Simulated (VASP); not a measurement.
# TaN (P-6m2) in VASP: further runs

Runs on TaN. Level: PBE. Tasks: single point, relaxation of cell and atoms.

All numbers are computed with VASP 6.6.1; they aren't measurements. Logs are shortened: lines on timing, memory, paths and dates and some standing lists are left out, and cuts for length are marked.

## 1. The cell of the first run

It takes space group P-6m2 (No. 187, hexagonal). The conventional cell has a = 2.950 Å, b = 2.950 Å, c = 2.898 Å, α = 90.00°, β = 90.00°, γ = 120.00°. Within 3.0 Å of Ta (site symmetry -6m2) lie 6 N at 2.24 Å and 8 Ta at 2.90 to 2.95 Å. Within 3.0 Å of N (site symmetry -6m2) lie 6 Ta at 2.24 Å and 8 N at 2.90 to 2.95 Å.

## 2. Single point, PBE

The input, INCAR:

```
SYSTEM = TaN
ALGO = Normal
EDIFF = 1E-6
ENCUT = 520
GGA = PE
ISIF = 2
ISMEAR = 0
LASPH = .True.
LCHARG = .False.
LREAL = .False.
LWAVE = .False.
NBANDS = 15
NELM = 80
PREC = Accurate
SIGMA = 0.1
```

The input, KPOINTS:

```
k-points
0
Gamma
  12 12 8
  0 0 0
```

The input, POSCAR:

```
TaN
1.0
    2.9499258814      0.0000000000      0.0000000000
   -1.4749629407      2.5547107526      0.0000000000
    0.0000000000      0.0000000000      2.8982031930
Ta N
1 1
Direct
    0.6666666667      0.3333333333      0.0000000000
    0.3333333333      0.6666666667      0.5000000000
```

Potentials or basis: VASP PAW PBE potentials, release 64 (Ta_pv, N).

Launch:

```console
> cat potpaw_PBE.64/Ta_pv/POTCAR potpaw_PBE.64/N/POTCAR > POTCAR
> mpirun -np 1 vasp_std > vasp.out
```

OUTCAR:

```text
SYSTEM = TaN
   EDIFF = 1E-6
   ENCUT = 520
   GGA = PE
   ISIF = 2
   ISMEAR = 0
   LASPH = .True.
   LREAL = .False.
   NELM = 80
   PREC = Accurate

 ion  position               nearest neighbor table
   1  0.667  0.333  0.000-   2 2.24   2 2.24   2 2.24   2 2.24   2 2.24   2 2.24
   2  0.333  0.667  0.500-   1 2.24   1 2.24   1 2.24   1 2.24   1 2.24   1 2.24

  LATTYP: Found a hexagonal cell.
 ALAT       =     2.9499258814
 C/A-ratio  =     0.9824664448

  Lattice vectors:

 A1 = (   2.9499258814,   0.0000000000,   0.0000000000)
 A2 = (  -1.4749629407,   2.5547107526,   0.0000000000)
 A3 = (   0.0000000000,   0.0000000000,   2.8982031930)

Analysis of symmetry for initial positions (statically):
=====================================================================
 Subroutine PRICEL returns:
 Original cell was already a primitive cell.

 Routine SETGRP: Setting up the symmetry group for a
 hexagonal supercell.

 Subroutine GETGRP returns: Found 12 space group operations
 (whereof 12 operations were pure point group operations)
 out of a pool of 24 trial point group operations.

The static configuration has the point symmetry D_3h.

Analysis of symmetry for dynamics (positions and initial velocities):
=====================================================================
 Subroutine PRICEL returns:
 Original cell was already a primitive cell.

 Routine SETGRP: Setting up the symmetry group for a
 hexagonal supercell.

 Subroutine GETGRP returns: Found 12 space group operations
 (whereof 12 operations were pure point group operations)
 out of a pool of 24 trial point group operations.

The dynamic configuration has the point symmetry D_3h.

 Subroutine INISYM returns: Found 12 space group operations
 (whereof 12 operations are pure point group operations),
 and found     1 'primitive' translations

----------------------------------------------------------------------------------------

                                     Primitive cell

  volume of cell :      21.8415

  direct lattice vectors                    reciprocal lattice vectors
     2.949925881  0.000000000  0.000000000     0.338991568  0.195716873  0.000000000
    -1.474962941  2.554710753  0.000000000     0.000000000  0.391433746  0.000000000
     0.000000000  0.000000000  2.898203193     0.000000000  0.000000000  0.345041370

  length of vectors
     2.949925881  2.949925881  2.898203193     0.391433746  0.391433746  0.345041370

  position of ions in fractional coordinates (direct lattice)
     0.666666667  0.333333333  0.000000000
     0.333333333  0.666666667  0.500000000

  ion indices of the primitive-cell ions
   primitive index   ion index
                 1           1
                 2           2

----------------------------------------------------------------------------------------

 KPOINTS: k-points

Automatic generation of k-mesh.
 Grid dimensions read from file:
 generate k-points for:   12   12    8

 Generating k-lattice:

  Cartesian coordinates                     Fractional coordinates (reciprocal lattice)
     0.028249297  0.016309739  0.000000000     0.083333333  0.000000000  0.000000000
     0.000000000  0.032619479  0.000000000     0.000000000  0.083333333  0.000000000
     0.000000000  0.000000000  0.043130171     0.000000000  0.000000000  0.125000000

  Length of vectors
     0.032619479  0.032619479  0.043130171

  Shift w.r.t. Gamma in fractional coordinates (k-lattice)
     0.000000000  0.000000000  0.000000000

 Subroutine IBZKPT returns following result:
 ===========================================

 Found     95 irreducible k-points:

 Following reciprocal coordinates:
            Coordinates               Weight
  0.000000  0.000000  0.000000      1.000000
  0.083333  0.000000  0.000000      6.000000
  0.166667  0.000000  0.000000      6.000000
  0.250000  0.000000  0.000000      6.000000
  0.333333 -0.000000  0.000000      6.000000
  0.416667 -0.000000  0.000000      6.000000
[... 16 lines left out ...]
  0.250000  0.000000  0.125000     12.000000
  0.333333 -0.000000  0.125000     12.000000
 [... further k-points ...]
   k-points           NKPTS =     95   k-points in BZ     NKDIM =     95   number of bands    NBANDS=     15
   number of dos      NEDOS =    301   number of ions     NIONS =      2
   total plane-waves  NPLWV =  13824
   dimension x,y,z NGX =    24 NGY =   24 NGZ =   24
   dimension x,y,z NGXF=    48 NGYF=   48 NGZF=   48
   ions per type =               1   1
   NGX,Y,Z   is equivalent  to a cutoff of  13.53, 13.53, 13.77 a.u.
   NGXF,Y,Z  is equivalent  to a cutoff of  27.05, 27.05, 27.53 a.u.
 SYSTEM =  TaN
   PREC   = accura    normal or accurate (medium, high low for compatibility)
   ISTART =      0    job   : 0-new  1-cont  2-samecut
   ICHARG =      2    charge: 1-file 2-atom 10-const
   ISPIN  =      1    spin polarized calculation?
   LNONCOLLINEAR =      F non collinear calculations
   LSORBIT =      F    spin-orbit coupling
   LASPH  =      T    aspherical Exc in radial PAW
   ENCUT  =  520.0 eV  38.22 Ry    6.18 a.u.   5.48  5.48  5.39*2*pi/ulx,y,z
   NELM   =     80;   NELMIN=  2; NELMDL= -5     # of ELM steps
   EDIFF  = 0.1E-05   stopping-criterion for ELM
   LREAL  =      F    real-space projection
   EDIFFG = 0.1E-04   stopping-criterion for IOM
   NSW    =      0    number of steps for IOM
   IBRION =     -1    ionic relax: 0-MD 1-quasi-New 2-CG
   NFREE  =      0    steps in history (QN), initial steepest desc. (CG)
   ISIF   =      2    stress and relaxation
   ISYM   =      2    0-nonsym 1-usesym 2-fastsym
   POTIM  = 0.5000    time-step for ionic-motion
   TEBEG  =    0.0;   TEEND  =   0.0 temperature during run
   PSTRESS=    0.0 pullay stress
   NELECT =      16.0000    total number of electrons
   NUPDOWN=      -1.0000    fix difference up-down
   EMIN   =  10.00;   EMAX   =-10.00  energy-range for DOS
   EFERMI =   0.00;   METHOD = LEGACY
   ISMEAR =     0;   SIGMA  =   0.10  broadening in eV -4-tet -1-fermi 0-gaus
   EFERMI_NEDOS =   21; number of points for ismear=-14 and -15
   IALGO  =     38    algorithm
   IMIX   =      4    mixing-type and parameters
     AMIX     =   0.40;   BMIX     =  1.00
     AMIX_MAG =   1.60;   BMIX_MAG =  1.00
  volume/ion in A,a.u.               =      10.92        73.70
  Fermi-wavevector in a.u.,A,eV,Ry     =   1.475778  2.788815 29.632397  2.177920
  Thomas-Fermi vector in A             =   2.590385
   LORBIT       =      0    0 simple, 1 ext, 2 COOP (PROOUT), +10 PAW based schemes
   GGA     = PE    functional components
   LHFCALC =     F    Hartree Fock is set to
   AEXX    =    0.0000 exact exchange contribution
   IVDW    =     0    specifies the selected vdW correction
   LEPSILON=     F    determine dielectric tensor
   LRPA    =     F    only Hartree local field effects (RPA)
 non-spin polarized calculation
 Gauss-broadening in eV      SIGMA  =   0.10
  energy-cutoff  :      520.00
  volume of cell :       21.84
 maximum number of plane-waves:       617
 NGX is ok and might be reduce to    24
   NGX = 11   NGY = 11   NGZ = 11

 number of electron      16.0000001 magnetization

 Free energy of the ion-electron system (eV)
  ---------------------------------------------------
  ext. energy  EPLUGINS =         0.00000000
  ---------------------------------------------------
  free energy    TOTEN  =       -22.44621902 eV

  energy without entropy =      -22.44579245  energy(sigma->0) =      -22.44600573

 E-fermi :   8.1803     XC(G=0): -13.2726

 val. band max:        8.0301879650   @ k =   0.0000   0.0000   0.5000
 cond. band min:       8.1821421759   @ k =   0.0000   0.0000   0.3750
 fundamental gap:      0.1519542109
 Fermi energy:         8.1803468997

 k-point     1 :       0.0000    0.0000    0.0000
  band No.  band energies     occupation
      1     -26.7749      2.00000
      2     -26.5150      2.00000
      3     -26.5150      2.00000
      4      -9.5630      2.00000
      5       3.6187      2.00000
      6       3.6187      2.00000
      7       3.9642      2.00000
      8       5.1972      2.00000
      9      10.2355      0.00000
     10      11.6306      0.00000
     11      11.6306      0.00000
     12      12.0402      0.00000
     13      12.0402      0.00000
     14      21.1256      0.00000
     15      21.4687      0.00000

 k-point     2 :       0.0833    0.0000    0.0000
  band No.  band energies     occupation
      1     -26.7659      2.00000
      2     -26.5863      2.00000
      3     -26.5302      2.00000
      4      -9.4232      2.00000
      5       3.1919      2.00000
      6       3.7246      2.00000
      7       4.1628      2.00000
      8       4.9966      2.00000
      9      10.7383      0.00000
     10      11.3487      0.00000
     11      11.6544      0.00000
     12      11.9680      0.00000
     13      12.2273      0.00000
     14      21.1126      0.00000
     15      21.4620      0.00000

 k-point     3 :       0.1667    0.0000    0.0000
  band No.  band energies     occupation
      1     -26.7767      2.00000
      2     -26.7413      2.00000
      3     -26.5717      2.00000
      4      -9.0373      2.00000
      5       2.2997      2.00000
      6       4.0061      2.00000
      7       4.5056      2.00000
      8       4.6115      2.00000
      9      10.6329      0.00000
     10      11.7666      0.00000
     11      11.7770      0.00000
     12      11.9944      0.00000
     13      12.6413      0.00000
     14      21.0929      0.00000
     15      21.4515      0.00000
[... 343 lines left out ...]
 k-point    23 :       0.2500    0.0000    0.1250
  band No.  band energies     occupation
      1     -27.0126      2.00000
      2     -26.8309      2.00000
      3     -26.6154      2.00000
      4      -8.3162      2.00000
      5       1.4680      2.00000
      6       3.2096      2.00000
      7       4.2416      2.00000
      8       5.6257      2.00000
      9      10.3818      0.00000
     10      10.5396      0.00000
     11      12.2318      0.00000
     12      13.1176      0.00000
     13      14.3739      0.00000
     14      20.8424      0.00000
     15      21.4362      0.00000

 k-point    24 :       0.3333   -0.0000    0.1250
  band No.  band energies     occupation
      1     -27.2484      2.00000
      2     -26.7942      2.00000
      3     -26.6703      2.00000
      4      -7.8344      2.00000
      5       0.6678      2.00000
      6       3.0299      2.00000
      7       4.3941      2.00000
      8       5.6034      2.00000
      9      10.7312      0.00000
     10      10.9826      0.00000
     11      12.4564      0.00000
     12      13.2338      0.00000
     13      15.3293      0.00000
     14      21.0262      0.00000
     15      21.4427      0.00000

 [... further k-points ...]

------------------------ aborting loop because EDIFF is reached ----------------------------------------

  FORCE on cell =-STRESS in cart. coord.  units (eV):
  Direction    XX          YY          ZZ          XY          YZ          ZX
  --------------------------------------------------------------------------------------
  -------------------------------------------------------------------------------------
  Total        0.0820757      0.0820757      0.1060994     -0.0000000      0.0000000      0.0000000
  in kB        6.0206485      6.0206485      7.7829070     -0.0000000      0.0000000      0.0000000
  external PRESSURE =       6.6080680 kB  Pullay stress =       0.0000000 kB

 VOLUME and BASIS-vectors are now :
 -----------------------------------------------------------------------------
  energy-cutoff  :      520.00
  volume of cell :       21.84
      direct lattice vectors                 reciprocal lattice vectors
     2.949925881  0.000000000  0.000000000     0.338991568  0.195716873  0.000000000
    -1.474962941  2.554710753  0.000000000     0.000000000  0.391433746  0.000000000
     0.000000000  0.000000000  2.898203193     0.000000000  0.000000000  0.345041370

 POSITION                                       TOTAL-FORCE (eV/Angst)
 -----------------------------------------------------------------------------------
      1.47496      0.85157      0.00000         0.000000     -0.000000      0.000000
     -0.00000      1.70314      1.44910        -0.000000      0.000000      0.000000
 -----------------------------------------------------------------------------------
    total drift:                                0.000000     -0.000000      0.000000

  FREE ENERGIE OF THE ION-ELECTRON SYSTEM (eV)
  ---------------------------------------------------
  free  energy   TOTEN  =       -22.4462190167 eV

  energy  without entropy=      -22.4457924475  energy(sigma->0) =      -22.44600573
```

Run time: 14 s. Hardware: 1 thread of Intel Xeon Platinum 8488C (Sapphire Rapids), shared host; peak memory 0.16 GiB.

Results:

```
Free energy            : -22.4462 eV
Pressure               : 0.7 GPa
Band gap on the k mesh : zero (bands 8 and 9 overlap by 0.21 eV)
```

Stress tensor (GPa, compression positive):
```
0.60 0.00 0.00
0.00 0.60 0.00
0.00 0.00 0.78
```

Levels at points of the mesh, in eV from the Fermi level:
| k point | band 4 | band 5 | band 6 | band 7 | band 8 | band 9 | band 10 | band 11 | band 12 | band 13 |
| --- | --- | --- | --- | --- | --- | --- | --- | --- | --- | --- |
| (0.00, 0.00, 0.00) | -17.74 | -4.56 | -4.56 | -4.22 | -2.98 | 2.06 | 3.45 | 3.45 | 3.86 | 3.86 |
| (0.50, 0.00, 0.00) | -15.50 | -8.27 | -5.20 | -3.49 | -3.22 | 2.89 | 3.88 | 5.07 | 5.14 | 7.24 |
| (0.00, 0.00, 0.50) | -15.18 | -9.34 | -3.76 | -3.76 | -0.15 | -0.15 | 2.28 | 3.24 | 3.24 | 8.03 |
| (0.50, 0.00, 0.50) | -15.78 | -7.31 | -6.20 | -5.66 | -0.46 | 4.00 | 5.19 | 5.85 | 6.89 | 9.94 |

Caveat: spin-orbit coupling is left out, which moves the levels of the heavy elements.

## 3. Relaxation of cell and atoms, PBE

This run uses another cell than the first one, of 9.94 Å³/atom.

The input, INCAR:

```
PREC     = Accurate       # precision mode
ENCUT    = 600            # plane-wave cutoff, eV
EDIFF    = 1E-6           # SCF threshold, eV
ISMEAR   = 0              # smearing method
SIGMA    = 0.1            # smearing width, eV
LREAL    = F              # projectors in reciprocal space
LASPH    = T              # aspherical terms in the spheres
NELM     = 100            # most SCF steps
ALGO     = Normal         # electronic algorithm
ISIF     = 3              # what is computed and relaxed
LWAVE    = F              # write WAVECAR
LCHARG   = F              # write CHGCAR
GGA      = PE             # functional
IBRION   = 2              # ionic algorithm
NSW      = 80             # ionic steps
EDIFFG   = -0.05          # ionic threshold
```

The input, KPOINTS:

```
Automatic mesh
0
Gamma
  12 12 8
```

The input, POSCAR:

```
TaN
1.0
    2.8748595506      0.0000000000      0.0000000000
   -1.4374297753      2.4897014031      0.0000000000
    0.0000000000      0.0000000000      2.7762164869
Ta N
1 1
Direct
    0.6666666667      0.3333333333      0.0000000000
    0.3333333333      0.6666666667      0.5000000000
```

Potentials or basis: VASP PAW PBE potentials, release 64 (Ta_pv, N).

Launch:

```console
> cat potpaw_PBE.64/Ta_pv/POTCAR potpaw_PBE.64/N/POTCAR > POTCAR
> mpirun -np 1 vasp_std > vasp.out
```

It took 46 s on 1 thread of Intel Xeon Platinum 8488C (Sapphire Rapids), shared host; peak memory 0.17 GiB.

Results (log left out):

```yaml
Free_energy: -22.4457 eV
Relaxed_volume: 10.93 Å³/atom
Relaxed_cell: a = 2.951 Å, b = 2.951 Å, c = 2.899 Å, α = 90.00°, β = 90.00°, γ = 120.00°
Space_group_after_relaxing_to_0.1_Å: P-6m2 (No. 187)
Energy_gained_by_relaxing: 123.9 meV/atom
Ionic_steps: 7
Pressure_after_relaxing: 0.2 GPa
Band_gap_on_the_k_mesh: zero (bands 8 and 9 overlap by 0.21 eV)
```

Stress tensor (GPa, compression positive):
```
0.16 0.00 0.00
0.00 0.16 0.00
0.00 0.00 0.30
```

The path:
| step | energy change (eV) | largest force (eV/Å) | pressure (GPa) | volume (Å³) |
| --- | --- | --- | --- | --- |
| 1 | 0.0000 | 0.0000 | 40.97 | 19.87 |
| 2 | 0.9734 | 0.0000 | -48.94 | 28.09 |
| 3 | -0.2451 | 0.0000 | -3.58 | 22.12 |
| 4 | -0.2475 | 0.0000 | -0.64 | 21.93 |
| 5 | -0.2475 | 0.0000 | 0.02 | 21.89 |
| 6 | -0.2477 | 0.0000 | 0.38 | 21.85 |
| 7 | -0.2479 | 0.0000 | 0.20 | 21.87 |

Final structure:
```yaml
crystal:
  lattice:
    - [2.95110, 0.00000, 0.00000]
    - [-1.47555, 2.55573, 0.00000]
    - [0.00000, 0.00000, 2.89928]
  atoms:
    - { symbol: Ta, position: [0.66667, 0.33333, 0.00000] }
    - { symbol: N, position: [0.33333, 0.66667, 0.50000] }
```

Levels at points of the mesh, in eV from the Fermi level:
| k point | band 5 | band 6 | band 7 | band 8 | band 9 | band 10 | band 11 | band 12 |
| --- | --- | --- | --- | --- | --- | --- | --- | --- |
| (0.00, 0.00, 0.00) | -4.56 | -4.56 | -4.21 | -2.98 | 2.05 | 3.45 | 3.45 | 3.85 |
| (0.50, 0.00, 0.00) | -8.27 | -5.19 | -3.48 | -3.22 | 2.89 | 3.88 | 5.06 | 5.13 |
| (0.00, 0.00, 0.50) | -9.33 | -3.76 | -3.76 | -0.15 | -0.15 | 2.28 | 3.23 | 3.23 |
| (0.50, 0.00, 0.50) | -7.30 | -6.20 | -5.66 | -0.46 | 3.99 | 5.18 | 5.84 | 6.88 |

Caveat: spin-orbit coupling is left out, which moves the levels of the heavy elements.
